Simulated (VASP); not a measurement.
# FeO (Fm-3m) in VASP: further runs

FeO is run at these levels: r2SCAN+U; tasks: single point.

Everything below comes from runs of VASP 6.6.1. Logs are shortened: lines on timing, memory, paths and dates and some standing lists are left out, and cuts for length are marked.

**1. The cell of the first run**

The structure is cubic, space group Fm-3m (No. 225). The conventional cell has a = 4.311 Å, b = 4.311 Å, c = 4.311 Å, α = 90.00°, β = 90.00°, γ = 90.00°. Within 2.9 Å of Fe (site symmetry m-3m) lie 6 O at 2.16 Å. O (site symmetry m-3m) has 6 Fe at 2.16 Å within 2.9 Å.

**2. Single point, r2SCAN+U, collinear spin, ferromagnetic start**

Input file POSCAR:

```
FeO
1.0
    0.0000000000      2.1554001600      2.1554001600
    2.1554001600      0.0000000000      2.1554001600
    2.1554001600      2.1554001600      0.0000000000
Fe O
1 1
Direct
    0.0000000000      0.0000000000      0.0000000000
    0.5000000000      0.5000000000      0.5000000000
```

Input file INCAR.step1:

```
PREC = Accurate ; ENCUT = 660
ISMEAR = 0 ; SIGMA = 0.05
LREAL = F ; LASPH = T
NELM = 200 ; ISPIN = 2
MAGMOM = 3.91 0.27 ; LMAXMIX = 4
LDAU = T ; LDAUTYPE = 1
LDAUL = 2 -1 ; LDAUU = 2.5 0
LDAUJ = 0.5 0 ; NBANDS = 18
GGA = PE ; ALGO = Normal
EDIFF = 1E-5 ; LWAVE = T
LCHARG = F ; GGA_COMPAT = F
```

Input file INCAR.step2:

```
PREC = Accurate ; ENCUT = 660
EDIFF = 1E-6 ; ISMEAR = 0
SIGMA = 0.05 ; LREAL = F
LASPH = T ; NELM = 200
ALGO = Normal ; ISIF = 2
LWAVE = F ; LCHARG = F
ISPIN = 2 ; MAGMOM = 3.91 0.27
LORBIT = 11 ; LMAXMIX = 4
LDAU = T ; LDAUTYPE = 1
LDAUL = 2 -1 ; LDAUU = 2.5 0
LDAUJ = 0.5 0 ; LDAUPRINT = 1
METAGGA = R2SCAN ; LMIXTAU = T
NBANDS = 18 ; ISTART = 1
GGA_COMPAT = F
```

Input file KPOINTS:

```
regular mesh
0
Gamma
  8 8 8
```

Potentials or basis: VASP PAW PBE potentials, release 64 (Fe, O).

Launch:

```sh
$ cat potpaw_PBE.64/Fe/POTCAR potpaw_PBE.64/O/POTCAR > POTCAR
$ cp INCAR.step1 INCAR
$ mpirun -np 1 vasp_std > vasp.out
$ cp INCAR.step2 INCAR
$ mpirun -np 1 vasp_std > vasp.out
```

OUTCAR:

```text
PREC = Accurate
   ENCUT = 660
   EDIFF = 1E-6
   ISMEAR = 0
   LREAL = F
   LASPH = T
   NELM = 200
   ISIF = 2
   ISPIN = 2
   LORBIT = 11
   METAGGA = R2SCAN
   ISTART = 1

 ion  position               nearest neighbor table
   1  0.000  0.000  0.000-   2 2.16   2 2.16   2 2.16   2 2.16   2 2.16   2 2.16
   2  0.500  0.500  0.500-   1 2.16   1 2.16   1 2.16   1 2.16   1 2.16   1 2.16

  LATTYP: Found a face centered cubic cell.
 ALAT       =     4.3108003200

  Lattice vectors:

 A1 = (   0.0000000000,   2.1554001600,   2.1554001600)
 A2 = (   2.1554001600,   0.0000000000,   2.1554001600)
 A3 = (   2.1554001600,   2.1554001600,   0.0000000000)

Analysis of symmetry for initial positions (statically):
=====================================================================
 Subroutine PRICEL returns:
 Original cell was already a primitive cell.

 Routine SETGRP: Setting up the symmetry group for a
 face centered cubic supercell.

 Subroutine GETGRP returns: Found 48 space group operations
 (whereof 48 operations were pure point group operations)
 out of a pool of 48 trial point group operations.

The static configuration has the point symmetry O_h .

Analysis of symmetry for dynamics (positions and initial velocities):
=====================================================================
 Subroutine PRICEL returns:
 Original cell was already a primitive cell.

 Routine SETGRP: Setting up the symmetry group for a
 face centered cubic supercell.

 Subroutine GETGRP returns: Found 48 space group operations
 (whereof 48 operations were pure point group operations)
 out of a pool of 48 trial point group operations.

The dynamic configuration has the point symmetry O_h .

Analysis of structural, dynamic, and magnetic symmetry:
=====================================================================
 Subroutine PRICEL returns:
 Original cell was already a primitive cell.

 Routine SETGRP: Setting up the symmetry group for a
 face centered cubic supercell.

 Subroutine GETGRP returns: Found 48 space group operations
 (whereof 48 operations were pure point group operations)
 out of a pool of 48 trial point group operations.

The overall configuration has the point symmetry O_h .

 Subroutine INISYM returns: Found 48 space group operations
 (whereof 48 operations are pure point group operations),
 and found     1 'primitive' translations

----------------------------------------------------------------------------------------

                                     Primitive cell

  volume of cell :      20.0269

  direct lattice vectors                    reciprocal lattice vectors
     0.000000000  2.155400160  2.155400160    -0.231975486  0.231975486  0.231975486
     2.155400160  0.000000000  2.155400160     0.231975486 -0.231975486  0.231975486
     2.155400160  2.155400160  0.000000000     0.231975486  0.231975486 -0.231975486

  length of vectors
     3.048196139  3.048196139  3.048196139     0.401793328  0.401793328  0.401793328

  position of ions in fractional coordinates (direct lattice)
     0.000000000  0.000000000  0.000000000
     0.500000000  0.500000000  0.500000000

  ion indices of the primitive-cell ions
   primitive index   ion index
                 1           1
                 2           2

----------------------------------------------------------------------------------------

 KPOINTS: regular mesh

Automatic generation of k-mesh.
 Grid dimensions read from file:
 generate k-points for:    8    8    8

 Generating k-lattice:

  Cartesian coordinates                     Fractional coordinates (reciprocal lattice)
    -0.028996936  0.028996936  0.028996936     0.125000000  0.000000000  0.000000000
     0.028996936 -0.028996936  0.028996936     0.000000000  0.125000000  0.000000000
     0.028996936  0.028996936 -0.028996936     0.000000000  0.000000000  0.125000000

  Length of vectors
     0.050224166  0.050224166  0.050224166

  Shift w.r.t. Gamma in fractional coordinates (k-lattice)
     0.000000000  0.000000000  0.000000000

 Subroutine IBZKPT returns following result:
 ===========================================

 Found     29 irreducible k-points:

 Following reciprocal coordinates:
            Coordinates               Weight
  0.000000  0.000000  0.000000      1.000000
  0.125000  0.000000  0.000000      8.000000
  0.250000  0.000000  0.000000      8.000000
  0.375000  0.000000  0.000000      8.000000
  0.500000  0.000000  0.000000      4.000000
  0.125000  0.125000  0.000000      6.000000
[... 16 lines left out ...]
  0.500000  0.250000  0.125000     48.000000
 -0.375000  0.250000  0.125000     24.000000
 [... further k-points ...]
   k-points           NKPTS =     29   k-points in BZ     NKDIM =     29   number of bands    NBANDS=     18
   number of dos      NEDOS =    301   number of ions     NIONS =      2
   total plane-waves  NPLWV =  21952
   dimension x,y,z NGX =    28 NGY =   28 NGZ =   28
[... 80 lines left out ...]
  o =  0.1118  v =  0.0000  0.0000  0.0000  0.0000  0.0000  0.0000 -0.0000 -0.9992  0.0000  0.0410      0.0000  0.0000  0.0000  0.0000  0.0000  0.0000  0.0000  0.0000  0.0000  0.0000
  o =  0.3165  v =  0.0000  0.0000  0.0000  0.0000  0.0000  0.0000  0.9986 -0.0000  0.0524  0.0000      0.0000  0.0000  0.0000  0.0000  0.0000  0.0000  0.0000  0.0000  0.0000  0.0000
  o =  0.3165  v =  0.0000  0.0000  0.0000  0.0000  0.0000  0.0000 -0.0524  0.0000  0.9986 -0.0000      0.0000  0.0000  0.0000  0.0000  0.0000  0.0000  0.0000  0.0000  0.0000  0.0000
  o =  0.3165  v =  0.0000  0.0000  0.0000  0.0000  0.0000  1.0000  0.0000  0.0000  0.0000  0.0000      0.0000  0.0000  0.0000  0.0000  0.0000  0.0000  0.0000  0.0000  0.0000  0.0000
  o =  0.9629  v =  0.0000 -0.9779 -0.0000 -0.2090 -0.0000  0.0000  0.0000  0.0000  0.0000  0.0000      0.0000  0.0000  0.0000  0.0000  0.0000  0.0000  0.0000  0.0000  0.0000  0.0000
  o =  0.9629  v =  1.0000  0.0000  0.0000  0.0000  0.0000  0.0000  0.0000  0.0000  0.0000  0.0000      0.0000  0.0000  0.0000  0.0000  0.0000  0.0000  0.0000  0.0000  0.0000  0.0000
  o =  0.9629  v =  0.0000  0.2090  0.0000 -0.9779  0.0000  0.0000  0.0000  0.0000  0.0000  0.0000      0.0000  0.0000  0.0000  0.0000  0.0000  0.0000  0.0000  0.0000  0.0000  0.0000
  o =  1.0073  v =  0.0000  0.0000  0.0159  0.0000 -0.9999  0.0000  0.0000  0.0000  0.0000  0.0000      0.0000  0.0000  0.0000  0.0000  0.0000  0.0000  0.0000  0.0000  0.0000  0.0000
  o =  1.0073  v =  0.0000 -0.0000  0.9999  0.0000  0.0159  0.0000  0.0000  0.0000  0.0000  0.0000      0.0000  0.0000  0.0000  0.0000  0.0000  0.0000  0.0000  0.0000  0.0000  0.0000

 number of electron      14.0000000 magnetization       4.0039063

 Free energy of the ion-electron system (eV)
  ---------------------------------------------------
  ext. energy  EPLUGINS =         0.00000000
  ---------------------------------------------------
  free energy    TOTEN  =       -21.85303526 eV

  energy without entropy =      -21.85149837  energy(sigma->0) =      -21.85226681

 E-fermi :   6.8018     XC(G=0): -12.7708

 val. band max:        6.7795561987   @ k =  -0.3750   0.2500   0.0000
 cond. band min:       6.8472291838   @ k =   0.2500   0.1250   0.0000
 fundamental gap:      0.0676729852
 Fermi energy:         6.8017917661

 spin component 1

 k-point     1 :       0.0000    0.0000    0.0000
  band No.  band energies     occupation
      1     -15.6485      1.00000
      2       0.5649      1.00000
      3       0.5649      1.00000
      4       0.7158      1.00000
      5       0.7158      1.00000
      6       0.7158      1.00000
[... 481 lines left out ...]
      5       1.2285      1.00000
      6       1.4370      1.00000
[... 10 lines left out ...]
     17      33.4827      0.00000
     18      34.4870      0.00000

 [... further k-points ...]

 spin component 2

 k-point     1 :       0.0000    0.0000    0.0000
  band No.  band energies     occupation
      1     -15.1991      1.00000
      2       2.7329      1.00000
      3       2.7329      1.00000
      4       2.7329      1.00000
      5       6.0242      1.00000
      6       6.0244      1.00000
[... 481 lines left out ...]
      5       6.8862      0.00850
      6       6.9831      0.00000
[... 10 lines left out ...]
     17      34.2360      0.00000
     18      36.3013      0.00000

 [... further k-points ...]

------------------------ aborting loop because EDIFF is reached ----------------------------------------

  FORCE on cell =-STRESS in cart. coord.  units (eV):
  Direction    XX          YY          ZZ          XY          YZ          ZX
  --------------------------------------------------------------------------------------
  -------------------------------------------------------------------------------------
  Total       -0.7428693     -0.7428693     -0.7428693     -0.0000000     -0.0000000      0.0000000
  in kB      -59.4304825    -59.4304825    -59.4304825     -0.0000000     -0.0000000      0.0000000
  external PRESSURE =     -59.4304825 kB  Pullay stress =       0.0000000 kB

 VOLUME and BASIS-vectors are now :
 -----------------------------------------------------------------------------
  energy-cutoff  :      660.00
  volume of cell :       20.03
      direct lattice vectors                 reciprocal lattice vectors
     0.000000000  2.155400160  2.155400160    -0.231975486  0.231975486  0.231975486
     2.155400160  0.000000000  2.155400160     0.231975486 -0.231975486  0.231975486
     2.155400160  2.155400160  0.000000000     0.231975486  0.231975486 -0.231975486

 POSITION                                       TOTAL-FORCE (eV/Angst)
 -----------------------------------------------------------------------------------
      0.00000      0.00000      0.00000         0.000000      0.000000      0.000000
      2.15540      2.15540      2.15540        -0.000000     -0.000000     -0.000000
 -----------------------------------------------------------------------------------
    total drift:                                0.000000      0.000000      0.000000

  FREE ENERGIE OF THE ION-ELECTRON SYSTEM (eV)
  ---------------------------------------------------
  free  energy   TOTEN  =       -21.8530352567 eV

  energy  without entropy=      -21.8514983725  energy(sigma->0) =      -21.85226681

 total charge

# of ion       s       p       d       tot
------------------------------------------
    1        0.282   0.364   6.056   6.702
    2        1.552   3.493   0.000   5.045
--------------------------------------------------
tot          1.834   3.857   6.056  11.747

 magnetization (x)

# of ion       s       p       d       tot
------------------------------------------
    1        0.029   0.018   3.728   3.775
    2        0.027   0.204   0.000   0.231
--------------------------------------------------
tot          0.056   0.222   3.728   4.006
```

It took 1.8 min on 1 thread of Intel Xeon (Emerald Rapids), shared host; peak memory 0.2 GiB.

Results:

```
Free energy                                           : -21.8530 eV
Pressure                                              : -5.9 GPa
Band gap on the k mesh                                : zero (filled and empty bands overlap)
Net moment                                            : 4.00 μB per cell
Site moments                                          : Fe +3.77; O +0.23 μB
Valence electrons inside the program's atomic spheres : Fe 6.70; O 5.04
```

Eigenvalues of the final occupation matrices:
```
    site  spin  trace               eigenvalues
site 1 d     1   4.90  0.96 0.96 0.96 1.01 1.01
site 1 d     2   1.17  0.11 0.11 0.32 0.32 0.32
```

Caveat: the cell stands under tension; the PAW data sets were made with another functional, which shifts forces and pressure a little; a cell with one magnetic atom can't hold antiferromagnetic order, which such compounds often take.

**3. Single point, r2SCAN+U, collinear spin, ferromagnetic start**

POSCAR is that of step 2.

Input file INCAR.step1:

```
SYSTEM = FeO
PREC     = Accurate       ! precision mode
ENCUT    = 660            ! plane-wave cutoff, eV
ISMEAR   = 0              ! smearing method
SIGMA    = 0.05           ! smearing width, eV
LREAL    = .FALSE.        ! projectors in reciprocal space
LASPH    = .TRUE.         ! aspherical terms in the spheres
NELM     = 200            ! most SCF steps
ISPIN    = 2              ! spin polarisation
MAGMOM   = 4 0            ! initial moments
LMAXMIX  = 4              ! l up to which the mixer works
LDAU     = .TRUE.         ! DFT+U
LDAUTYPE = 1            
LDAUL    = 2 -1           ! shell
LDAUU    = 2.5 0          ! U, eV
LDAUJ    = 0.5 0        
NBANDS   = 18             ! bands
GGA      = PE             ! functional
ALGO     = Normal         ! electronic algorithm
EDIFF    = 1E-5           ! SCF threshold, eV
LWAVE    = .TRUE.         ! write WAVECAR
LCHARG   = .FALSE.        ! write CHGCAR
GGA_COMPAT= .FALSE.
```

Input file INCAR.step2:

```
SYSTEM = FeO
PREC     = Accurate       ! precision mode
ENCUT    = 660            ! plane-wave cutoff, eV
EDIFF    = 1E-6           ! SCF threshold, eV
ISMEAR   = 0              ! smearing method
SIGMA    = 0.05           ! smearing width, eV
LREAL    = .FALSE.        ! projectors in reciprocal space
LASPH    = .TRUE.         ! aspherical terms in the spheres
NELM     = 200            ! most SCF steps
ALGO     = Normal         ! electronic algorithm
ISIF     = 2              ! what is computed and relaxed
LWAVE    = .FALSE.        ! write WAVECAR
LCHARG   = .TRUE.         ! write CHGCAR
ISPIN    = 2              ! spin polarisation
MAGMOM   = 4 0            ! initial moments
LORBIT   = 11             ! projections on sites
LMAXMIX  = 4              ! l up to which the mixer works
LDAU     = .TRUE.         ! DFT+U
LDAUTYPE = 1            
LDAUL    = 2 -1           ! shell
LDAUU    = 2.5 0          ! U, eV
LDAUJ    = 0.5 0        
LDAUPRINT= 1            
METAGGA  = R2SCAN         ! meta-GGA
LMIXTAU  = .TRUE.       
LELF     = .TRUE.         ! ELF
LVHAR    = .TRUE.       
NBANDS   = 18             ! bands
ISTART   = 1            
GGA_COMPAT= .FALSE.
```

Input file KPOINTS:

```
Automatic mesh
0
G
  8 8 8
  0 0 0
```

Potentials or basis: VASP PAW PBE potentials, release 64 (Fe, O).

Launch:

```sh
$ cat potpaw_PBE.64/Fe/POTCAR potpaw_PBE.64/O/POTCAR > POTCAR
$ cp INCAR.step1 INCAR
$ mpirun -np 1 vasp_std > vasp.out
$ cp INCAR.step2 INCAR
$ mpirun -np 1 vasp_std > vasp.out
```

It took 74 s on 1 thread of Intel Xeon 8481C, shared host; peak memory 0.2 GiB.

The run converged. Its results:

```
Free energy                                           : -21.8530 eV
Pressure                                              : -5.9 GPa
Band gap on the k mesh                                : zero (filled and empty bands overlap)
Net moment                                            : 4.00 μB per cell
Site moments                                          : Fe +3.77; O +0.23 μB
Valence electrons inside the program's atomic spheres : Fe 6.70; O 5.04
```

Levels at points of the mesh, in eV from the Fermi level:
Spin up:
| k point | band 7 | band 8 | band 9 | band 10 | band 11 | band 12 |
| --- | --- | --- | --- | --- | --- | --- |
| (0.00, 0.00, 0.00) | -4.62 | -4.62 | -4.62 | -0.24 | 15.45 | 16.25 |
| (0.50, 0.00, 0.00) | -4.51 | -2.00 | -2.00 | 3.88 | 8.36 | 12.50 |
| (0.50, 0.50, 0.00) | -5.35 | -5.13 | -5.13 | 5.01 | 8.78 | 9.89 |
Spin down:
```
           k point  band 1  band 2  band 3  band 4  band 5  band 6  band 7  band 8  band 9  band 10
(0.00, 0.00, 0.00)  -22.00   -4.07   -4.07   -4.07   -0.78   -0.78   -0.78    0.81    1.11     1.11
(0.50, 0.00, 0.00)  -20.83   -8.85   -5.72   -5.72    0.42    0.42    0.56    3.56    3.56     4.49
(0.50, 0.50, 0.00)  -20.77   -7.80   -5.29   -5.29   -2.21    0.75    0.75    1.70    2.06     6.80
```

Eigenvalues of the final occupation matrices:
| site | spin | trace | eigenvalues |
| --- | --- | --- | --- |
| site 1 d | 1 | 4.90 | 0.96 0.96 0.96 1.01 1.01 |
| site 1 d | 2 | 1.17 | 0.11 0.11 0.32 0.32 0.32 |

Caveat: the cell stands under tension; the PAW data sets were made with another functional, which shifts forces and pressure a little; a cell with one magnetic atom can't hold antiferromagnetic order, which such compounds often take.

**4. Single point, r2SCAN+U, collinear spin, ferromagnetic start**

POSCAR is that of step 3.

Input file INCAR.step1:

```
PREC = Accurate ; ENCUT = 660
ISMEAR = 0 ; SIGMA = 0.05
LREAL = False ; LASPH = True
NELM = 200 ; ISPIN = 2
MAGMOM = 4 0 ; LMAXMIX = 4
LDAU = True ; LDAUTYPE = 1
LDAUL = 2 -1 ; LDAUU = 2.5 0
LDAUJ = 0.5 0 ; NBANDS = 18
GGA = PE ; ALGO = Normal
EDIFF = 1E-5 ; LWAVE = True
LCHARG = False ; GGA_COMPAT = False
```

Input file INCAR.step2:

```
PREC = Accurate ; ENCUT = 660
EDIFF = 1E-6 ; ISMEAR = 0
SIGMA = 0.05 ; LREAL = False
LASPH = True ; NELM = 200
ALGO = Normal ; ISIF = 2
LWAVE = False ; LCHARG = True
ISPIN = 2 ; MAGMOM = 4 0
LORBIT = 11 ; LMAXMIX = 4
LDAU = True ; LDAUTYPE = 1
LDAUL = 2 -1 ; LDAUU = 2.5 0
LDAUJ = 0.5 0 ; LDAUPRINT = 1
METAGGA = R2SCAN ; LMIXTAU = True
LELF = True ; LVHAR = True
NBANDS = 18 ; ISTART = 1
GGA_COMPAT = False
```

Input file KPOINTS:

```
Automatic mesh
0
Gamma
  8 8 8
```

Launch:

```sh
$ cat potpaw_PBE.64/Fe/POTCAR potpaw_PBE.64/O/POTCAR > POTCAR
$ cp INCAR.step1 INCAR
$ mpirun -np 1 vasp_std > vasp.out
$ cp INCAR.step2 INCAR
$ mpirun -np 1 vasp_std > vasp.out
```

It took 2 min on 1 thread of Intel Xeon 8481C, shared host; peak memory 0.2 GiB.

The run converged. Its results:

| Property | Result |
| --- | --- |
| Free energy | -21.8530 eV |
| Pressure | -5.9 GPa |
| Band gap on the k mesh | zero (filled and empty bands overlap) |
| Net moment | 4.00 μB per cell |
| Site moments | Fe +3.77; O +0.23 μB |
| Valence electrons inside the program's atomic spheres | Fe 6.70; O 5.04 |

Levels at points of the mesh, in eV from the Fermi level:
Spin up:
```
           k point  band 7  band 8  band 9  band 10  band 11  band 12
(0.00, 0.00, 0.00)   -4.62   -4.62   -4.62    -0.24    15.45    16.25
(0.50, 0.00, 0.00)   -4.51   -2.00   -2.00     3.88     8.36    12.50
(0.50, 0.50, 0.00)   -5.35   -5.13   -5.13     5.01     8.78     9.89
```
Spin down:
```
           k point  band 2  band 3  band 4  band 5  band 6  band 7  band 8  band 9
(0.00, 0.00, 0.00)   -4.07   -4.07   -4.07   -0.78   -0.78   -0.78    0.81    1.11
(0.50, 0.00, 0.00)   -8.85   -5.72   -5.72    0.42    0.42    0.56    3.56    3.56
(0.50, 0.50, 0.00)   -7.80   -5.29   -5.29   -2.21    0.75    0.75    1.70    2.06
```

Eigenvalues of the final occupation matrices:
```
    site  spin  trace               eigenvalues
site 1 d     1   4.90  0.96 0.96 0.96 1.01 1.01
site 1 d     2   1.17  0.11 0.11 0.32 0.32 0.32
```

Caveat: the cell stands under tension; the PAW data sets were made with another functional, which shifts forces and pressure a little; a cell with one magnetic atom can't hold antiferromagnetic order, which such compounds often take. The state reached can hang on the start; a lower one may exist.

The gap in the log of VASP goes by the Fermi energy; the results here count the filled bands.